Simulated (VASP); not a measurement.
# SnTe (Fm-3m) in VASP: single point with PBEsol

Aim: the single point of SnTe with PBEsol.

Everything below comes from runs of VASP 6.6.1. Logs are shortened: lines on timing, memory, paths and dates and some standing lists are left out, and cuts for length are marked.

## Step 1: The cell of the first run

Symmetry: Fm-3m, No. 225, cubic system. The conventional cell has a = 6.289 Å, b = 6.289 Å, c = 6.289 Å, α = 90.00°, β = 90.00°, γ = 90.00°. Sn (site symmetry m-3m) has 6 Te at 3.14 Å within 4.1 Å. Within 4.1 Å of Te (site symmetry m-3m) lie 6 Sn at 3.14 Å.

## Step 2: Single point, PBEsol

INCAR reads:

```
PREC = Accurate
ENCUT = 500
EDIFF = 1E-6
ISMEAR = 0
SIGMA = 0.01
LREAL = F
LASPH = T
NELM = 120
ALGO = Normal
ISIF = 2
LWAVE = F
LCHARG = T
GGA = PS
LELF = T
LVHAR = T
NBANDS = 17
GGA_COMPAT = F
```

KPOINTS reads:

```
Automatic mesh
0
Gamma
  10 10 10
```

POSCAR reads:

```
SnTe
1.0
    0.0000000000      3.1442898076      3.1442898076
    3.1442898076      0.0000000000      3.1442898076
    3.1442898076      3.1442898076      0.0000000000
Sn Te
1 1
Direct
    0.0000000000      0.0000000000      0.0000000000
    0.5000000000      0.5000000000      0.5000000000
```

Potentials or basis: VASP PAW PBE potentials, release 64 (Sn_d, Te).

Launch:

```
$ cat potpaw_PBE.64/Sn_d/POTCAR potpaw_PBE.64/Te/POTCAR > POTCAR
$ mpirun -np 1 vasp_std > vasp.out
```

OUTCAR:

```text
PREC = Accurate
   ENCUT = 500
   EDIFF = 1E-6
   ISMEAR = 0
   LREAL = F
   LASPH = T
   NELM = 120
   ISIF = 2
   GGA = PS

 ion  position               nearest neighbor table
   1  0.000  0.000  0.000-   2 3.14   2 3.14   2 3.14   2 3.14   2 3.14   2 3.14
   2  0.500  0.500  0.500-   1 3.14   1 3.14   1 3.14   1 3.14   1 3.14   1 3.14

  LATTYP: Found a face centered cubic cell.
 ALAT       =     6.2885796152

  Lattice vectors:

 A1 = (   0.0000000000,   3.1442898076,   3.1442898076)
 A2 = (   3.1442898076,   0.0000000000,   3.1442898076)
 A3 = (   3.1442898076,   3.1442898076,   0.0000000000)

Analysis of symmetry for initial positions (statically):
=====================================================================
 Subroutine PRICEL returns:
 Original cell was already a primitive cell.

 Routine SETGRP: Setting up the symmetry group for a
 face centered cubic supercell.

 Subroutine GETGRP returns: Found 48 space group operations
 (whereof 48 operations were pure point group operations)
 out of a pool of 48 trial point group operations.

The static configuration has the point symmetry O_h .

Analysis of symmetry for dynamics (positions and initial velocities):
=====================================================================
 Subroutine PRICEL returns:
 Original cell was already a primitive cell.

 Routine SETGRP: Setting up the symmetry group for a
 face centered cubic supercell.

 Subroutine GETGRP returns: Found 48 space group operations
 (whereof 48 operations were pure point group operations)
 out of a pool of 48 trial point group operations.

The dynamic configuration has the point symmetry O_h .

 Subroutine INISYM returns: Found 48 space group operations
 (whereof 48 operations are pure point group operations),
 and found     1 'primitive' translations

----------------------------------------------------------------------------------------

                                     Primitive cell

  volume of cell :      62.1724

  direct lattice vectors                    reciprocal lattice vectors
     0.000000000  3.144289808  3.144289808    -0.159018421  0.159018421  0.159018421
     3.144289808  0.000000000  3.144289808     0.159018421 -0.159018421  0.159018421
     3.144289808  3.144289808  0.000000000     0.159018421  0.159018421 -0.159018421

  length of vectors
     4.446697290  4.446697290  4.446697290     0.275427984  0.275427984  0.275427984

  position of ions in fractional coordinates (direct lattice)
     0.000000000  0.000000000  0.000000000
     0.500000000  0.500000000  0.500000000

  ion indices of the primitive-cell ions
   primitive index   ion index
                 1           1
                 2           2

----------------------------------------------------------------------------------------

 KPOINTS: Automatic mesh

Automatic generation of k-mesh.
 Grid dimensions read from file:
 generate k-points for:   10   10   10

 Generating k-lattice:

  Cartesian coordinates                     Fractional coordinates (reciprocal lattice)
    -0.015901842  0.015901842  0.015901842     0.100000000  0.000000000  0.000000000
     0.015901842 -0.015901842  0.015901842     0.000000000  0.100000000  0.000000000
     0.015901842  0.015901842 -0.015901842     0.000000000  0.000000000  0.100000000

  Length of vectors
     0.027542798  0.027542798  0.027542798

  Shift w.r.t. Gamma in fractional coordinates (k-lattice)
     0.000000000  0.000000000  0.000000000

 Subroutine IBZKPT returns following result:
 ===========================================

 Found     47 irreducible k-points:

 Following reciprocal coordinates:
            Coordinates               Weight
  0.000000  0.000000  0.000000      1.000000
  0.100000  0.000000  0.000000      8.000000
  0.200000  0.000000  0.000000      8.000000
  0.300000  0.000000  0.000000      8.000000
  0.400000  0.000000  0.000000      8.000000
  0.500000  0.000000  0.000000      4.000000
[... 16 lines left out ...]
  0.300000  0.300000  0.000000      6.000000
  0.400000  0.300000  0.000000     24.000000
 [... further k-points ...]
   k-points           NKPTS =     47   k-points in BZ     NKDIM =     47   number of bands    NBANDS=     17
   number of dos      NEDOS =    301   number of ions     NIONS =      2
   total plane-waves  NPLWV =  32768
   dimension x,y,z NGX =    32 NGY =   32 NGZ =   32
   dimension x,y,z NGXF=    64 NGYF=   64 NGZF=   64
   ions per type =               1   1
   NGX,Y,Z   is equivalent  to a cutoff of  11.96, 11.96, 11.96 a.u.
   NGXF,Y,Z  is equivalent  to a cutoff of  23.93, 23.93, 23.93 a.u.
 SYSTEM =  unknown system
   PREC   = accura    normal or accurate (medium, high low for compatibility)
   ISTART =      0    job   : 0-new  1-cont  2-samecut
   ICHARG =      2    charge: 1-file 2-atom 10-const
   ISPIN  =      1    spin polarized calculation?
   LNONCOLLINEAR =      F non collinear calculations
   LSORBIT =      F    spin-orbit coupling
   LASPH  =      T    aspherical Exc in radial PAW
   ENCUT  =  500.0 eV  36.75 Ry    6.06 a.u.   8.11  8.11  8.11*2*pi/ulx,y,z
   NELM   =    120;   NELMIN=  2; NELMDL= -5     # of ELM steps
   EDIFF  = 0.1E-05   stopping-criterion for ELM
   LREAL  =      F    real-space projection
   EDIFFG = 0.1E-04   stopping-criterion for IOM
   NSW    =      0    number of steps for IOM
   IBRION =     -1    ionic relax: 0-MD 1-quasi-New 2-CG
   NFREE  =      0    steps in history (QN), initial steepest desc. (CG)
   ISIF   =      2    stress and relaxation
   ISYM   =      2    0-nonsym 1-usesym 2-fastsym
   POTIM  = 0.5000    time-step for ionic-motion
   TEBEG  =    0.0;   TEEND  =   0.0 temperature during run
   PSTRESS=    0.0 pullay stress
   NELECT =      20.0000    total number of electrons
   NUPDOWN=      -1.0000    fix difference up-down
   EMIN   =  10.00;   EMAX   =-10.00  energy-range for DOS
   EFERMI =   0.00;   METHOD = LEGACY
   ISMEAR =     0;   SIGMA  =   0.01  broadening in eV -4-tet -1-fermi 0-gaus
   EFERMI_NEDOS =   21; number of points for ismear=-14 and -15
   IALGO  =     38    algorithm
   IMIX   =      4    mixing-type and parameters
     AMIX     =   0.40;   BMIX     =  1.00
     AMIX_MAG =   1.60;   BMIX_MAG =  1.00
  volume/ion in A,a.u.               =      31.09       209.78
  Fermi-wavevector in a.u.,A,eV,Ry     =   1.121723  2.119749 17.119698  1.258262
  Thomas-Fermi vector in A             =   2.258378
   LORBIT       =      0    0 simple, 1 ext, 2 COOP (PROOUT), +10 PAW based schemes
   GGA     = PS    functional components
   LHFCALC =     F    Hartree Fock is set to
   AEXX    =    0.0000 exact exchange contribution
   IVDW    =     0    specifies the selected vdW correction
   LEPSILON=     F    determine dielectric tensor
   LRPA    =     F    only Hartree local field effects (RPA)
 non-spin polarized calculation
 Gauss-broadening in eV      SIGMA  =   0.01
  energy-cutoff  :      500.00
  volume of cell :       62.17
 maximum number of plane-waves:      1596
   NGX = 17   NGY = 17   NGZ = 17

 number of electron      20.0000012 magnetization

 Free energy of the ion-electron system (eV)
  ---------------------------------------------------
  ext. energy  EPLUGINS =         0.00000000
  ---------------------------------------------------
  free energy    TOTEN  =        -8.33894609 eV

  energy without entropy =       -8.33894609  energy(sigma->0) =       -8.33894609

 E-fermi :   6.9233     XC(G=0):  -9.6808

 val. band max:        6.8279560982   @ k =   0.5000   0.0000   0.0000
 cond. band min:       6.9885282148   @ k =   0.5000   0.0000   0.0000
 fundamental gap:      0.1605721166
 Fermi energy:         6.9233091458

 k-point     1 :       0.0000    0.0000    0.0000
  band No.  band energies     occupation
      1     -14.9017      2.00000
      2     -14.9017      2.00000
      3     -14.8944      2.00000
      4     -14.8944      2.00000
      5     -14.8944      2.00000
      6      -5.9840      2.00000
[... 9 lines left out ...]
     16      11.5873      0.00000
     17      13.5538      0.00000

 k-point     2 :       0.1000    0.0000    0.0000
  band No.  band energies     occupation
      1     -14.9021      2.00000
      2     -14.9021      2.00000
      3     -14.8942      2.00000
      4     -14.8938      2.00000
      5     -14.8938      2.00000
      6      -5.8983      2.00000
[... 9 lines left out ...]
     16      11.7992      0.00000
     17      14.3687      0.00000

 k-point     3 :       0.2000    0.0000    0.0000
  band No.  band energies     occupation
      1     -14.9033      2.00000
      2     -14.9033      2.00000
      3     -14.8938      2.00000
      4     -14.8921      2.00000
      5     -14.8921      2.00000
      6      -5.6505      2.00000
[... 9 lines left out ...]
     16      12.3866      0.00000
     17      15.8587      0.00000

 k-point     4 :       0.3000    0.0000    0.0000
  band No.  band energies     occupation
      1     -14.9051      2.00000
      2     -14.9051      2.00000
      3     -14.8934      2.00000
      4     -14.8898      2.00000
      5     -14.8898      2.00000
      6      -5.2768      2.00000
[... 9 lines left out ...]
     16      13.3107      0.00000
     17      17.6152      0.00000
[... 343 lines left out ...]
      1     -14.9057      2.00000
      2     -14.9050      2.00000
      3     -14.8928      2.00000
      4     -14.8903      2.00000
      5     -14.8890      2.00000
      6      -5.1557      2.00000
[... 9 lines left out ...]
     16      14.9570      0.00000
     17      15.3873      0.00000

 k-point    23 :       0.3000    0.3000    0.0000
  band No.  band energies     occupation
      1     -14.9131      2.00000
      2     -14.8984      2.00000
      3     -14.8971      2.00000
      4     -14.8871      2.00000
      5     -14.8871      2.00000
      6      -5.0626      2.00000
[... 9 lines left out ...]
     16      15.4380      0.00000
     17      15.4409      0.00000

 k-point    24 :       0.4000    0.3000    0.0000
  band No.  band energies     occupation
      1     -14.9153      2.00000
      2     -14.8985      2.00000
      3     -14.8970      2.00000
      4     -14.8858      2.00000
      5     -14.8855      2.00000
      6      -4.7748      2.00000
[... 9 lines left out ...]
     16      16.0759      0.00000
     17      16.5284      0.00000

 [... further k-points ...]

------------------------ aborting loop because EDIFF is reached ----------------------------------------

  FORCE on cell =-STRESS in cart. coord.  units (eV):
  Direction    XX          YY          ZZ          XY          YZ          ZX
  --------------------------------------------------------------------------------------
  -------------------------------------------------------------------------------------
  Total       -0.0119691     -0.0119691     -0.0119691      0.0000000     -0.0000000      0.0000000
  in kB       -0.3084428     -0.3084428     -0.3084428      0.0000000     -0.0000000      0.0000000
  external PRESSURE =      -0.3084428 kB  Pullay stress =       0.0000000 kB

 VOLUME and BASIS-vectors are now :
 -----------------------------------------------------------------------------
  energy-cutoff  :      500.00
  volume of cell :       62.17
      direct lattice vectors                 reciprocal lattice vectors
     0.000000000  3.144289808  3.144289808    -0.159018421  0.159018421  0.159018421
     3.144289808  0.000000000  3.144289808     0.159018421 -0.159018421  0.159018421
     3.144289808  3.144289808  0.000000000     0.159018421  0.159018421 -0.159018421

 POSITION                                       TOTAL-FORCE (eV/Angst)
 -----------------------------------------------------------------------------------
      0.00000      0.00000      0.00000         0.000000     -0.000000      0.000000
      3.14429      3.14429      3.14429        -0.000000      0.000000     -0.000000
 -----------------------------------------------------------------------------------
    total drift:                                0.000000     -0.000000     -0.000000

  FREE ENERGIE OF THE ION-ELECTRON SYSTEM (eV)
  ---------------------------------------------------
  free  energy   TOTEN  =        -8.3389460904 eV

  energy  without entropy=       -8.3389460904  energy(sigma->0) =       -8.33894609
```

It took 27 s on 1 thread of Intel Xeon 8481C, shared host; peak memory 0.2 GiB.

What came out:

```yaml
Free_energy: -8.3389 eV
Pressure: 0.0 GPa
Band_gap_on_the_k_mesh: 0.16 eV
```

Levels at points of the mesh, in eV from the valence-band top:
```
           k point  band 8  band 9  band 10  band 11  band 12  band 13
(0.00, 0.00, 0.00)   -2.09   -2.09    -2.09     3.40     3.40     3.40
(0.50, 0.00, 0.00)   -1.76   -1.76     0.00     0.16     0.39     0.39
(0.50, 0.50, 0.00)   -5.59   -3.72    -3.72     2.13     5.00     5.00
```

Caveat: semilocal functionals underestimate gaps, and a narrow one can read as zero; the PAW data sets were made with another functional, which shifts forces and pressure a little; spin-orbit coupling is left out, which moves the levels of the heavy elements. A k mesh can miss the band edges.
